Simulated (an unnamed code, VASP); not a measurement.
**TiSe2 in VASP and in the unnamed code**

Contents of INCAR:

```
PREC     = Accurate       # precision mode
ENCUT    = 500            # plane-wave cutoff, eV
EDIFF    = 1E-6           # SCF threshold, eV
ISMEAR   = -1             # smearing method
SIGMA    = 0.05           # smearing width, eV
LREAL    = F              # projectors in reciprocal space
LASPH    = T              # aspherical terms in the spheres
NELM     = 120            # most SCF steps
ALGO     = Normal         # electronic algorithm
ISIF     = 2              # what is computed and relaxed
LWAVE    = F              # write WAVECAR
LCHARG   = T              # write CHGCAR
GGA      = B5             # functional
ALDAX    = 1.0          
AGGAX    = 1.0          
AGGAC    = 1.0          
ALDAC    = 0.0          
LELF     = T              # ELF
LVHAR    = T            
NBANDS   = 19             # bands
GGA_COMPAT= F
```

KPOINTS

```
Automatic mesh
0
Gamma
  9 9 5
```

Contents of POSCAR:

```
TiSe2
1.0
    3.5122677413      0.0000000000      0.0000000000
   -1.7561338707      3.0417130889      0.0000000000
    0.0000000000      0.0000000000      5.9637034838
Se Ti
2 1
Direct
    0.6666666667      0.3333333333      0.7448000000
    0.3333333333      0.6666666667      0.2552000000
    0.0000000000      0.0000000000      0.0000000000
```

The input input.yaml:

```yaml
crystal:
  lattice:
    - [3.5122677413, 0.0, 0.0]
    - [-1.7561338707, 3.0417130889, 0.0]
    - [0.0, 0.0, 5.9637034838]
  atoms:
    - { symbol: Se, position: [0.6666666667, 0.3333333333, 0.7448] }
    - { symbol: Se, position: [0.3333333333, 0.6666666667, 0.2552] }
    - { symbol: Ti, position: [0.0, 0.0, 0.0] }
hamiltonian:
  xc: blyp
  pseudopotentials: { kind: paw }
kpoints:
  mp_grid: { grid: [9, 9, 5] }
scf:
  occupations: { method: fermi_dirac, width: 0.05 }
output:
  forces: true
  stress: true
  eigenvalues: true
```

Alike in both runs: task single point; functional BLYP; k mesh 9 × 9 × 5; occupations fermi-dirac, width 0.05 eV; no spin polarisation.

|  | VASP | unnamed code |
| --- | --- | --- |
| version | VASP 6.6.1 | unnamed code |
| potentials or method | VASP PAW PBE potentials, release 64 (Se, Ti_sv) | unnamed-code PAW |
| plane-wave cutoff (eV) | 500 | 420 |
| valence electrons in the cell | 24 | 44 |

The unnamed code gave:

- gap on the k mesh at the Fermi level (eV): none
- pressure (GPa): 7.9
- traceless stress, the component that is largest in VASP (GPa): -0.19
- rms of the force components (eV/Å): 0.181

Problem. Estimate VASP's values.

Solution. gap on the k mesh at the Fermi level (eV): none; pressure (GPa): 8.2; traceless stress, the component that is largest in VASP (GPa): -0.17; rms of the force components (eV/Å): 0.201.

VASP's potentials were made for PBE, not for BLYP. Atom by atom the forces differ by 0.020 eV/Å (rms over components). A gap of «none» marks a metal or a gap that the smearing closes. VASP's potentials hold 24 valence electrons a cell and the unnamed code's 44, so a difference there can come from the potentials and not from the codes.

How long it took:

|  | VASP | unnamed code |
| --- | --- | --- |
| wall time | not given | 1.9 s |
| run on | 1 core | 2 threads |
| processor | AMD EPYC 9R45 (Zen 5) | Arm Neoverse V2 |
| launch command | `mpirun -np 1 vasp_std > vasp.out` | `dft run input.yaml --threads 2 --pin off --max-ram 5120MiB --backend cpu --events-out ev --progress --plain --runs-dir out` |

Each run was timed once on a shared host, so it is rough. A run may also have computed things that aren't shown. The unnamed code was a development build. These times show the scale of the cost.
